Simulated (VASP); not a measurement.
# BN (P2_1/m) in VASP: single point with r2SCAN

Aim: the single point of BN with r2SCAN.

All numbers are computed with VASP 6.6.1; they aren't measurements. Logs are shortened: lines on timing, memory, paths and dates and some standing lists are left out, and cuts for length are marked.

## 1. The cell of the first run

Symmetry: P2_1/m, No. 11, monoclinic system. Conventional cell: a = 2.504 Å, b = 6.661 Å, c = 2.504 Å, α = 90.00°, β = 120.00°, γ = 90.00°. B (site symmetry m) has 3 N at 1.45 Å within 1.9 Å. Within 1.9 Å of N (site symmetry m) lie 3 B at 1.45 Å.

## 2. Single point, r2SCAN

The input, POSCAR:

```
BN
1.0
    2.5039917043      0.0000000000      0.0000000000
   -1.2519958522      2.1685204268      0.0000000000
    0.0000000000      0.0000000000      6.6612000000
B N
2 2
Direct
    0.3801035692      0.7009048556      0.2500000000
    0.6198964308      0.2990951444      0.7500000000
    0.2866307004      0.6324779665      0.7500000000
    0.7133692996      0.3675220335      0.2500000000
```

The input, INCAR.step1:

```
PREC = Accurate
ENCUT = 520
ISMEAR = 0
SIGMA = 0.05
LREAL = F
LASPH = T
NELM = 80
NBANDS = 16
GGA = PE
ALGO = Normal
EDIFF = 1E-4
LWAVE = T
LCHARG = F
```

The input, INCAR.step2:

```
PREC = Accurate
ENCUT = 520
EDIFF = 1E-7
ISMEAR = 0
SIGMA = 0.05
LREAL = F
LASPH = T
NELM = 80
ALGO = Normal
ISIF = 2
LWAVE = F
LCHARG = T
METAGGA = R2SCAN
LMIXTAU = T
LELF = T
LVHAR = T
NBANDS = 16
ISTART = 1
```

The input, KPOINTS:

```
regular mesh
0
Gamma
  12 12 4
```

Potentials or basis: VASP PAW PBE potentials, release 64 (B, N).

Started as:

```sh
$ cat potpaw_PBE.64/B/POTCAR potpaw_PBE.64/N/POTCAR > POTCAR
$ cp INCAR.step1 INCAR
$ mpirun -np 1 vasp_std > vasp.out
$ cp INCAR.step2 INCAR
$ mpirun -np 1 vasp_std > vasp.out
```

OUTCAR:

```text
PREC = Accurate
   ENCUT = 520
   EDIFF = 1E-7
   ISMEAR = 0
   LREAL = F
   LASPH = T
   NELM = 80
   ISIF = 2
   METAGGA = R2SCAN
   ISTART = 1

 ion  position               nearest neighbor table
   1  0.380  0.701  0.250-   4 1.45   4 1.45   4 1.45
   2  0.620  0.299  0.750-   3 1.45   3 1.45   3 1.45
   3  0.287  0.632  0.750-   2 1.45   2 1.45   2 1.45
   4  0.713  0.368  0.250-   1 1.45   1 1.45   1 1.45

  LATTYP: Found a hexagonal cell.
 ALAT       =     2.5039917043
 C/A-ratio  =     2.6602324555

  Lattice vectors:

 A1 = (   2.5039917043,   0.0000000000,   0.0000000000)
 A2 = (  -1.2519958522,   2.1685204268,   0.0000000000)
 A3 = (   0.0000000000,   0.0000000000,   6.6612000000)

Analysis of symmetry for initial positions (statically):
=====================================================================
 Subroutine PRICEL returns:
 Original cell was already a primitive cell.

 Routine SETGRP: Setting up the symmetry group for a
 hexagonal supercell.

 Subroutine GETGRP returns: Found  4 space group operations
 (whereof  2 operations were pure point group operations)
 out of a pool of 24 trial point group operations.

The static configuration has the point symmetry S_2 .
 The point group associated with its full space group is C_2h.

Analysis of symmetry for dynamics (positions and initial velocities):
=====================================================================
 Subroutine PRICEL returns:
 Original cell was already a primitive cell.

 Routine SETGRP: Setting up the symmetry group for a
 hexagonal supercell.

 Subroutine GETGRP returns: Found  4 space group operations
 (whereof  2 operations were pure point group operations)
 out of a pool of 24 trial point group operations.

The dynamic configuration has the point symmetry S_2 .
 The point group associated with its full space group is C_2h.

 Subroutine INISYM returns: Found  4 space group operations
 (whereof  2 operations are pure point group operations),
 and found     1 'primitive' translations

----------------------------------------------------------------------------------------

                                     Primitive cell

  volume of cell :      36.1700

  direct lattice vectors                    reciprocal lattice vectors
     2.503991704  0.000000000  0.000000000     0.399362345  0.230571958  0.000000000
    -1.251995852  2.168520427  0.000000000     0.000000000  0.461143915  0.000000000
     0.000000000  0.000000000  6.661200000     0.000000000  0.000000000  0.150123101

  length of vectors
     2.503991704  2.503991704  6.661200000     0.461143915  0.461143915  0.150123101

  position of ions in fractional coordinates (direct lattice)
     0.380103569  0.700904856  0.250000000
     0.619896431  0.299095144  0.750000000
     0.286630700  0.632477966  0.750000000
     0.713369300  0.367522034  0.250000000

  ion indices of the primitive-cell ions
   primitive index   ion index
                 1           1
                 2           2
                 3           3
                 4           4

----------------------------------------------------------------------------------------

 KPOINTS: regular mesh

Automatic generation of k-mesh.
 Grid dimensions read from file:
 generate k-points for:   12   12    4

 Generating k-lattice:

  Cartesian coordinates                     Fractional coordinates (reciprocal lattice)
     0.033280195  0.019214330  0.000000000     0.083333333 -0.000000000  0.000000000
     0.000000000  0.038428660  0.000000000     0.000000000  0.083333333  0.000000000
     0.000000000  0.000000000  0.037530775     0.000000000  0.000000000  0.250000000

  Length of vectors
     0.038428660  0.038428660  0.037530775

  Shift w.r.t. Gamma in fractional coordinates (k-lattice)
     0.000000000  0.000000000  0.000000000

 Subroutine IBZKPT returns following result:
 ===========================================

 Found    222 irreducible k-points:

 Following reciprocal coordinates:
            Coordinates               Weight
  0.000000  0.000000  0.000000      1.000000
  0.083333  0.000000  0.000000      2.000000
  0.000000  0.083333  0.000000      2.000000
 -0.083333  0.083333  0.000000      2.000000
  0.166667  0.000000  0.000000      2.000000
  0.000000  0.166667  0.000000      2.000000
[... 16 lines left out ...]
  0.166667  0.083333  0.000000      2.000000
 -0.083333  0.250000  0.000000      2.000000
 [... further k-points ...]
   k-points           NKPTS =    222   k-points in BZ     NKDIM =    222   number of bands    NBANDS=     16
   number of dos      NEDOS =    301   number of ions     NIONS =      4
   total plane-waves  NPLWV =  20000
   dimension x,y,z NGX =    20 NGY =   20 NGZ =   50
   dimension x,y,z NGXF=    40 NGYF=   40 NGZF=  100
   ions per type =               2   2
   NGX,Y,Z   is equivalent  to a cutoff of  13.28, 13.28, 12.48 a.u.
   NGXF,Y,Z  is equivalent  to a cutoff of  26.56, 26.56, 24.96 a.u.
 SYSTEM =  unknown system
   PREC   = accura    normal or accurate (medium, high low for compatibility)
   ISTART =      1    job   : 0-new  1-cont  2-samecut
   ICHARG =      0    charge: 1-file 2-atom 10-const
   ISPIN  =      1    spin polarized calculation?
   LNONCOLLINEAR =      F non collinear calculations
   LSORBIT =      F    spin-orbit coupling
   LASPH  =      T    aspherical Exc in radial PAW
   ENCUT  =  520.0 eV  38.22 Ry    6.18 a.u.   4.66  4.66 12.39*2*pi/ulx,y,z
   NELM   =     80;   NELMIN=  2; NELMDL=  0     # of ELM steps
   EDIFF  = 0.1E-06   stopping-criterion for ELM
   LREAL  =      F    real-space projection
   EDIFFG = 0.1E-05   stopping-criterion for IOM
   NSW    =      0    number of steps for IOM
   IBRION =     -1    ionic relax: 0-MD 1-quasi-New 2-CG
   NFREE  =      0    steps in history (QN), initial steepest desc. (CG)
   ISIF   =      2    stress and relaxation
   ISYM   =      2    0-nonsym 1-usesym 2-fastsym
   POTIM  = 0.5000    time-step for ionic-motion
   TEBEG  =    0.0;   TEEND  =   0.0 temperature during run
   PSTRESS=    0.0 pullay stress
   NELECT =      16.0000    total number of electrons
   NUPDOWN=      -1.0000    fix difference up-down
   EMIN   =  10.00;   EMAX   =-10.00  energy-range for DOS
   EFERMI =   0.00;   METHOD = LEGACY
   ISMEAR =     0;   SIGMA  =   0.05  broadening in eV -4-tet -1-fermi 0-gaus
   EFERMI_NEDOS =   21; number of points for ismear=-14 and -15
   IALGO  =     38    algorithm
   IMIX   =      4    mixing-type and parameters
     AMIX     =   0.40;   BMIX     =  1.00
     AMIX_MAG =   1.60;   BMIX_MAG =  1.00
  volume/ion in A,a.u.               =       9.04        61.02
  Fermi-wavevector in a.u.,A,eV,Ry     =   1.247379  2.357205 21.170055  1.555955
  Thomas-Fermi vector in A             =   2.381514
   LORBIT       =      0    0 simple, 1 ext, 2 COOP (PROOUT), +10 PAW based schemes
   METAGGA = R2SCAN    functional components
   LHFCALC =     F    Hartree Fock is set to
   AEXX    =    0.0000 exact exchange contribution
   IVDW    =     0    specifies the selected vdW correction
   LEPSILON=     F    determine dielectric tensor
   LRPA    =     F    only Hartree local field effects (RPA)
 non-spin polarized calculation
 Gauss-broadening in eV      SIGMA  =   0.05
  energy-cutoff  :      520.00
  volume of cell :       36.17
 maximum number of plane-waves:       992
   NGX =  9   NGY =  9   NGZ = 25

 number of electron      15.9999998 magnetization

 Free energy of the ion-electron system (eV)
  ---------------------------------------------------
  ext. energy  EPLUGINS =         0.00000000
  ---------------------------------------------------
  free energy    TOTEN  =       -38.59080049 eV

  energy without entropy =      -38.59080049  energy(sigma->0) =      -38.59080049

 E-fermi :   2.3663     XC(G=0): -10.7172

 val. band max:        2.0619633421   @ k =  -0.2500  -0.4167   0.0000
 cond. band min:       6.6095211805   @ k =   0.0000   0.5000   0.0000
 fundamental gap:      4.5475578383
 Fermi energy:         2.3663417717

 k-point     1 :       0.0000    0.0000    0.0000
  band No.  band energies     occupation
      1     -16.8013      2.00000
      2     -16.5175      2.00000
      3      -4.3716      2.00000
      4      -2.2163      2.00000
      5       0.6360      2.00000
      6       0.6375      2.00000
[... 8 lines left out ...]
     15      15.0476      0.00000
     16      16.3160      0.00000

 k-point     2 :       0.0833    0.0000    0.0000
  band No.  band energies     occupation
      1     -16.6598      2.00000
      2     -16.3804      2.00000
      3      -4.1775      2.00000
      4      -2.0417      2.00000
      5       0.0496      2.00000
      6       0.0831      2.00000
[... 8 lines left out ...]
     15      15.5555      0.00000
     16      15.7588      0.00000

 k-point     3 :       0.0000    0.0833    0.0000
  band No.  band energies     occupation
      1     -16.6598      2.00000
      2     -16.3803      2.00000
      3      -4.1777      2.00000
      4      -2.0412      2.00000
      5       0.0465      2.00000
      6       0.0786      2.00000
[... 8 lines left out ...]
     15      15.5576      0.00000
     16      15.7610      0.00000

 k-point     4 :      -0.0833    0.0833    0.0000
  band No.  band energies     occupation
      1     -16.6598      2.00000
      2     -16.3803      2.00000
      3      -4.1777      2.00000
      4      -2.0413      2.00000
      5       0.0477      2.00000
      6       0.0797      2.00000
[... 8 lines left out ...]
     15      15.5532      0.00000
     16      15.7561      0.00000
[... 324 lines left out ...]
 k-point    22 :      -0.1667    0.0833    0.0000
  band No.  band energies     occupation
      1     -16.3805      2.00000
      2     -16.1100      2.00000
      3      -3.7928      2.00000
      4      -1.6976      2.00000
      5      -0.9176      2.00000
      6      -0.8852      2.00000
[... 8 lines left out ...]
     15      15.9199      0.00000
     16      16.8529      0.00000

 k-point    23 :       0.1667    0.0833    0.0000
  band No.  band energies     occupation
      1     -15.8394      2.00000
      2     -15.5877      2.00000
      3      -3.0391      2.00000
      4      -2.4849      2.00000
      5      -2.4476      2.00000
      6      -1.0351      2.00000
[... 8 lines left out ...]
     15      17.4302      0.00000
     16      18.3371      0.00000

 k-point    24 :      -0.0833    0.2500    0.0000
  band No.  band energies     occupation
      1     -15.8401      2.00000
      2     -15.5870      2.00000
      3      -3.0410      2.00000
      4      -2.4924      2.00000
      5      -2.4459      2.00000
      6      -1.0296      2.00000
[... 8 lines left out ...]
     15      17.4616      0.00000
     16      18.5255      0.00000

 [... further k-points ...]

------------------------ aborting loop because EDIFF is reached ----------------------------------------

  FORCE on cell =-STRESS in cart. coord.  units (eV):
  Direction    XX          YY          ZZ          XY          YZ          ZX
  --------------------------------------------------------------------------------------
  -------------------------------------------------------------------------------------
  Total       -0.1241347     -0.1728156      0.1528247      0.0234483      0.0000000      0.0000000
  in kB       -5.4986352     -7.6549916      6.7694780      1.0386612      0.0000000      0.0000000
  external PRESSURE =      -2.1280496 kB  Pullay stress =       0.0000000 kB

 VOLUME and BASIS-vectors are now :
 -----------------------------------------------------------------------------
  energy-cutoff  :      520.00
  volume of cell :       36.17
      direct lattice vectors                 reciprocal lattice vectors
     2.503991704  0.000000000  0.000000000     0.399362345  0.230571958  0.000000000
    -1.251995852  2.168520427  0.000000000     0.000000000  0.461143915  0.000000000
     0.000000000  0.000000000  6.661200000     0.000000000  0.000000000  0.150123101

 POSITION                                       TOTAL-FORCE (eV/Angst)
 -----------------------------------------------------------------------------------
      0.07425      1.51993      1.66530        -0.004258     -0.006705      0.000000
      1.17775      0.64859      4.99590         0.004258      0.006705      0.000000
     -0.07414      1.37154      4.99590         0.014606      0.008234      0.000000
      1.32613      0.79698      1.66530        -0.014606     -0.008234      0.000000
 -----------------------------------------------------------------------------------
    total drift:                                0.000000     -0.000000     -0.000000

  FREE ENERGIE OF THE ION-ELECTRON SYSTEM (eV)
  ---------------------------------------------------
  free  energy   TOTEN  =       -38.5908004887 eV

  energy  without entropy=      -38.5908004887  energy(sigma->0) =      -38.59080049
```

Run time: 3.6 min. Hardware: 1 thread of AMD EPYC 9R45 (Zen 5), shared host; peak memory 0.2 GiB.

Results:

```
Free energy            : -38.5908 eV
Pressure               : -0.2 GPa
Largest force          : 0.017 eV/Å
Band gap on the k mesh : 4.55 eV (least direct gap 4.96 eV)
```

Forces on the atoms (eV/Å):
```
B   -0.004 -0.007  0.000
B    0.004  0.007  0.000
N    0.015  0.008  0.000
N   -0.015 -0.008  0.000
```

Caveat: the PAW data sets were made with another functional, which shifts forces and pressure a little. A k mesh can miss the band edges.
